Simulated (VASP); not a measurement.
NbN, 2 atoms in the cell. Symmetry: Fm-3m, No. 225, cubic system. The conventional cell has a = 4.382 Å, b = 4.382 Å, c = 4.382 Å, α = 90.00°, β = 90.00°, γ = 90.00°. Within 2.9 Å of Nb (site symmetry m-3m) lie 6 N at 2.19 Å. Within 2.9 Å of N (site symmetry m-3m) lie 6 Nb at 2.19 Å. 

| Item | Value |
| --- | --- |
| Program | VASP 6.6.1 |
| Task | single point |
| Functional | PBE |
| Potentials or basis | VASP PAW PBE potentials, release 64 (Nb_sv, N) |
| Cutoff | 600 eV |
| k mesh | 7 × 7 × 7 |
| Occupations | fermi-dirac, width 0.02 eV |
| Spin | collinear spin |
| Starting moments | [1.0, 0.0] μB |
| Dipole correction | no |
| Further INCAR settings | ALGO = Normal; EDIFF = 1e-06; NBANDS = 20 |

Potentials or basis: VASP PAW PBE potentials, release 64 (Nb_sv, N).

Launch:

```sh
$ cat potpaw_PBE.64/Nb_sv/POTCAR potpaw_PBE.64/N/POTCAR > POTCAR
$ mpirun -np 1 vasp_std > vasp.out
```

Hardware: 1 thread of Intel(R) Xeon(R) Platinum 8488C (Sapphire Rapids), on a shared host.

**Question.** Estimate the wall time of this run.

**Answer.** Run time: 17 s on 1 thread of Intel(R) Xeon(R) Platinum 8488C (Sapphire Rapids), with other jobs on the host, peak memory 0.18 GiB. Counts: scf iterations 13, k points 20.
